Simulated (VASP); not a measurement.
# CsNa3 (I4mm) in VASP: further runs, part 2 of 2

VASP 6.6.1. Earlier steps stand in the parts before.

**3. Single point, LDA**

INCAR reads:

```
PREC     = Accurate       # precision mode
ENCUT    = 500            # plane-wave cutoff, eV
EDIFF    = 1E-6           # SCF threshold, eV
ISMEAR   = 1              # smearing method
SIGMA    = 0.1            # smearing width, eV
LREAL    = F              # projectors in reciprocal space
LASPH    = T              # aspherical terms in the spheres
NELM     = 120            # most SCF steps
ALGO     = Normal         # electronic algorithm
ISIF     = 2              # what is computed and relaxed
LWAVE    = F              # write WAVECAR
LCHARG   = F              # write CHGCAR
NBANDS   = 23             # bands
GGA_COMPAT= F
```

KPOINTS reads:

```
Automatic mesh
0
Gamma
  4 4 4
```

POSCAR reads:

```
CsNa3
1.0
    0.0000000000      4.7311220000      4.7311220000
    4.7311220000      0.0000000000      4.7311220000
    4.7311220000      4.7311220000      0.0000000000
Cs Na
1 3
Direct
    0.0000000000      0.0000000000      0.0000000000
    0.2500000000      0.2500000000      0.2500000000
    0.7500000000      0.7500000000      0.7500000000
    0.4894316824      0.4894316824      0.5105683176
```

Potentials or basis: VASP PAW LDA potentials, release 64 (Cs_sv, Na_pv).

The run is started by

```console
> cat potpaw_LDA.64/Cs_sv/POTCAR potpaw_LDA.64/Na_pv/POTCAR > POTCAR
> mpirun -np 1 vasp_std > vasp.out
```

OUTCAR:

```text
PREC = Accurate
   ENCUT = 500
   EDIFF = 1E-6
   ISMEAR = 1
   LREAL = F
   LASPH = T
   NELM = 120
   ISIF = 2

 ion  position               nearest neighbor table
   1  0.000  0.000  0.000-
   2  0.250  0.250  0.250-
   3  0.750  0.750  0.750-
   4  0.489  0.489  0.511-

  LATTYP: Found a face centered cubic cell.
 ALAT       =     9.4622440000

  Lattice vectors:

 A1 = (   0.0000000000,   4.7311220000,   4.7311220000)
 A2 = (   4.7311220000,   0.0000000000,   4.7311220000)
 A3 = (   4.7311220000,   4.7311220000,   0.0000000000)

Analysis of symmetry for initial positions (statically):
=====================================================================
 Subroutine PRICEL returns:
 Original cell was already a primitive cell.

 Routine SETGRP: Setting up the symmetry group for a
 face centered cubic supercell.

 Subroutine GETGRP returns: Found  8 space group operations
 (whereof  8 operations were pure point group operations)
 out of a pool of 48 trial point group operations.

The static configuration has the point symmetry C_4v.

Analysis of symmetry for dynamics (positions and initial velocities):
=====================================================================
 Subroutine PRICEL returns:
 Original cell was already a primitive cell.

 Routine SETGRP: Setting up the symmetry group for a
 face centered cubic supercell.

 Subroutine GETGRP returns: Found  8 space group operations
 (whereof  8 operations were pure point group operations)
 out of a pool of 48 trial point group operations.

The dynamic configuration has the point symmetry C_4v.

 Subroutine INISYM returns: Found  8 space group operations
 (whereof  8 operations are pure point group operations),
 and found     1 'primitive' translations

[... 101 lines left out ...]
   ISMEAR =     1;   SIGMA  =   0.10  broadening in eV -4-tet -1-fermi 0-gaus
   EFERMI_NEDOS =   21; number of points for ismear=-14 and -15
   IALGO  =     38    algorithm
   IMIX   =      4    mixing-type and parameters
     AMIX     =   0.40;   BMIX     =  1.00
     AMIX_MAG =   1.60;   BMIX_MAG =  1.00
  volume/ion in A,a.u.               =      52.95       357.32
  Fermi-wavevector in a.u.,A,eV,Ry     =   0.853377  1.612649  9.908482  0.728253
  Thomas-Fermi vector in A             =   1.969810
   LORBIT       =      0    0 simple, 1 ext, 2 COOP (PROOUT), +10 PAW based schemes
   GGA     = CA    functional components
   LHFCALC =     F    Hartree Fock is set to
   AEXX    =    0.0000 exact exchange contribution
   IVDW    =     0    specifies the selected vdW correction
   LEPSILON=     F    determine dielectric tensor
   LRPA    =     F    only Hartree local field effects (RPA)
 non-spin polarized calculation
 Methfessel and Paxton  Order N= 1 SIGMA  =   0.10
  energy-cutoff  :      500.00
  volume of cell :      211.80
 maximum number of plane-waves:      5410
 NGX is ok and might be reduce to    50

 number of electron      30.0000004 magnetization

 Free energy of the ion-electron system (eV)
  ---------------------------------------------------
  ext. energy  EPLUGINS =         0.00000000
  ---------------------------------------------------
  free energy    TOTEN  =        -5.02975546 eV

  energy without entropy =       -5.02869293  energy(sigma->0) =       -5.02940128

 E-fermi :   0.2633     XC(G=0):  -6.3770

 val. band max:        0.2536822147   @ k =  -0.2500   0.2500   0.0000
 cond. band min:       0.2642144972   @ k =   0.0000   0.5000   0.5000
 fundamental gap:      0.0105322825
 Fermi energy:         0.2632902255

 k-point     1 :       0.0000    0.0000    0.0000
  band No.  band energies     occupation
      1     -24.9695      2.00000
      2     -24.9695      2.00000
      3     -24.9695      2.00000
      4     -24.9686      2.00000
      5     -24.9683      2.00000
      6     -24.9683      2.00000
[... 327 lines left out ...]
     22       3.6288      0.00000
     23       4.7267      0.00000

------------------------ aborting loop because EDIFF is reached ----------------------------------------

  FORCE on cell =-STRESS in cart. coord.  units (eV):
  Direction    XX          YY          ZZ          XY          YZ          ZX
  --------------------------------------------------------------------------------------
  -------------------------------------------------------------------------------------
  Total       -0.7519874     -0.7519874     -0.7502096      0.0000000     -0.0000000      0.0000000
  in kB       -5.6885122     -5.6885122     -5.6750642      0.0000000     -0.0000000      0.0000000
  external PRESSURE =      -5.6840296 kB  Pullay stress =       0.0000000 kB

 VOLUME and BASIS-vectors are now :
 -----------------------------------------------------------------------------
  energy-cutoff  :      500.00
  volume of cell :      211.80
      direct lattice vectors                 reciprocal lattice vectors
     0.000000000  4.731122000  4.731122000    -0.105683176  0.105683176  0.105683176
     4.731122000  0.000000000  4.731122000     0.105683176 -0.105683176  0.105683176
     4.731122000  4.731122000  0.000000000     0.105683176  0.105683176 -0.105683176

 POSITION                                       TOTAL-FORCE (eV/Angst)
 -----------------------------------------------------------------------------------
      0.00000      0.00000      0.00000         0.000000      0.000000     -0.015706
      2.36556      2.36556      2.36556         0.000000      0.000000     -0.004276
      7.09668      7.09668      7.09668         0.000000      0.000000     -0.004276
      4.73112      4.73112      4.63112         0.000000      0.000000      0.024258
 -----------------------------------------------------------------------------------
    total drift:                                0.000000      0.000000      0.000007

  FREE ENERGIE OF THE ION-ELECTRON SYSTEM (eV)
  ---------------------------------------------------
  free  energy   TOTEN  =        -5.0297554557 eV

  energy  without entropy=       -5.0286929266  energy(sigma->0) =       -5.02940128
```

stdout:

```text
POSCAR found type information on POSCAR CsNa
 POSCAR found :  2 types and       4 ions
 scaLAPACK will be used
 LDA part: xc-table for (Slater(with rela. corr.)+CA(PZ))
 , standard interpolation
 POSCAR, INCAR and KPOINTS ok, starting setup
 FFT: planning ... GRIDC
 FFT: planning ... GRID_SOFT
 FFT: planning ... GRID
 WAVECAR not read
 entering main loop
```

Wall time 43 s (1 thread of Intel Xeon 8481C, shared host); peak memory 0.28 GiB.

Results:

- Free energy: -5.0298 eV
- Pressure: -0.6 GPa
- Largest force: 0.024 eV/Å
- Band gap on the k mesh: zero (bands 15 and 16 overlap by 1.64 eV)

Forces in eV/Å, atoms in the order of the input:
```
Cs   0.000  0.000 -0.016
Na   0.000  0.000 -0.004
Na   0.000  0.000 -0.004
Na   0.000  0.000  0.024
```

Caveat: spin-orbit coupling is left out, which moves the levels of the heavy elements.
